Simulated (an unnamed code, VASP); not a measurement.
## GaBiTe2Se: VASP beside the unnamed code

File INCAR:

```
PREC     = Accurate       # precision mode
ENCUT    = 520            # plane-wave cutoff, eV
EDIFF    = 1E-7           # SCF threshold, eV
ISMEAR   = 0              # smearing method
SIGMA    = 0.1            # smearing width, eV
LREAL    = F              # projectors in reciprocal space
LASPH    = T              # aspherical terms in the spheres
NELM     = 80             # most SCF steps
ALGO     = Normal         # electronic algorithm
ISIF     = 2              # what is computed and relaxed
LWAVE    = F              # write WAVECAR
LCHARG   = F              # write CHGCAR
GGA      = PE             # functional
NBANDS   = 31             # bands
```

Contents of KPOINTS:

```
Automatic mesh
0
Gamma
  4 4 4
```

Contents of POSCAR:

```
GaBiTe2Se
1.0
   -3.1642485600      3.1642485600      3.7531178400
    3.1642485600     -3.1642485600      3.7531178400
    3.1642485600      3.1642485600     -3.7531178400
Ga Bi Te Se
1 1 2 1
Direct
    0.7500000000      0.2500000000      0.5000000000
    0.0000000000      0.0000000000      0.0000000000
    0.0438747000      0.5438747000      0.5000000000
    0.4561253000      0.9561253000      0.5000000000
    0.2500000000      0.7500000000      0.5000000000
```

Input for the unnamed code:

```yaml
crystal:
  lattice:
    - [-3.16424856, 3.16424856, 3.75311784]
    - [3.16424856, -3.16424856, 3.75311784]
    - [3.16424856, 3.16424856, -3.75311784]
  atoms:
    - { symbol: Ga, position: [0.75, 0.25, 0.5] }
    - { symbol: Bi, position: [0.0, 0.0, 0.0] }
    - { symbol: Te, position: [0.0438747, 0.5438747, 0.5] }
    - { symbol: Te, position: [0.4561253, 0.9561253, 0.5] }
    - { symbol: Se, position: [0.25, 0.75, 0.5] }
basis:
  ecutwfc: 420
kpoints:
  mp_grid: { grid: [4, 4, 4] }
hamiltonian:
  xc: pbe
scf:
  occupations: { method: gaussian, width: 0.1 }
  lower_state_search: "off"
output:
  forces: true
  stress: true
  eigenvalues: true
```

Alike in both runs: task single point; functional PBE; k mesh 4 × 4 × 4; occupations gaussian, width 0.1 eV; no spin polarisation.

|  | VASP | unnamed code |
| --- | --- | --- |
| version | VASP 6.6.1 | unnamed code |
| potentials or method | VASP PAW PBE potentials, release 64 (Ga_d, Bi_d, Te, Se) | scalar-relativistic, plane waves, PAW |
| plane-wave cutoff (eV) | 520 | 420 |
| valence electrons in the cell | 46 | 76 |

VASP gave:

* gap on the k mesh at the Fermi level (eV): none
* rms of the force components (eV/Å): 36.531

Which values does the unnamed code return?

gap on the k mesh at the Fermi level (eV): none; rms of the force components (eV/Å): 31.751.

Atom by atom the forces differ by 4.780 eV/Å (rms over components). A gap of «none» marks a metal or a gap that the smearing closes. The functional is the same, so the differences come from potentials, cutoffs and numerics. VASP's potentials hold 46 valence electrons a cell and the unnamed code's 76, so a difference there can come from the potentials and not from the codes.

Spin-orbit coupling is off throughout.

Time and hardware:

|  | VASP | unnamed code |
| --- | --- | --- |
| wall time | not given | 20 s |
| run on | 1 core | 1 thread |
| processor | Intel Xeon 6975P-C (Granite Rapids) | Intel Xeon at 2.5 GHz (Skylake/Cascade Lake) |
| launch command | `mpirun -np 1 vasp_std > vasp.out` | `dft run input.yaml --threads 1 --pin off --max-ram 2560MiB --backend cpu --events-out ev --progress --plain --runs-dir out` |

Each run was timed once on a host shared with other jobs, which can slow it. A run may also have computed things that aren't shown. The unnamed code was a development build.
